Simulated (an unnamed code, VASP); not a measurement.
## One calculation of C, two programs

```
CELL_PARAMETERS angstrom
2.50944 0.00000 0.00000
-1.25472 2.17324 0.00000
0.00000 0.00000 4.12717
ATOMIC_POSITIONS crystal
C 0.33333 0.66667 0.99973
C 0.66667 0.33333 0.49973
C 0.33333 0.66667 0.37427
C 0.66667 0.33333 0.87427
```

Change from the starting cell: strained cell.

Alike in both runs: functional r2SCAN; k mesh 9 × 9 × 6; occupations gaussian, width 0.02 eV; no spin polarisation.

The unnamed code relaxed the structure, and its values are those at the end. VASP's run is a single point on that final structure, the one shown.

|  | VASP | unnamed code |
| --- | --- | --- |
| version | VASP 6.6.1 | unnamed code |
| potentials or method | VASP PAW PBE potentials, release 64 (C_h) | scalar-relativistic, plane waves, PAW |
| plane-wave cutoff (eV) | 1430 | 500 |
| valence electrons in the cell | 16 | 16 |

```tsv
	VASP	unnamed code	unnamed code less VASP
gap on the k mesh at the Fermi level (eV)	3.58	3.59	+0.012
least direct gap on the mesh (eV)	5.07	5.08	+0.005
pressure (GPa)	1.9	2.5	+0.60
```

VASP's potentials were made for PBE, not for r2SCAN. The unnamed code's warnings: stress scf threshold loose.

Run times:

|  | unnamed code | VASP |
| --- | --- | --- |
| wall time | 1.8 s | not given |
| run on | 4 threads | 1 core |
| processor | Arm Neoverse V1 | Intel Xeon Platinum 8488C (Sapphire Rapids) |
| launch command | `dft run input.yaml --threads 4 --pin off --max-ram 10240MiB --backend cpu --events-out ev --progress --plain --runs-dir out` | `mpirun -np 1 vasp_std > vasp.out` |

Each time is that of a single run on a host shared with other jobs, which can slow it. The unnamed code's time covers its whole relaxation, of 2 steps. The unnamed code was a development build.
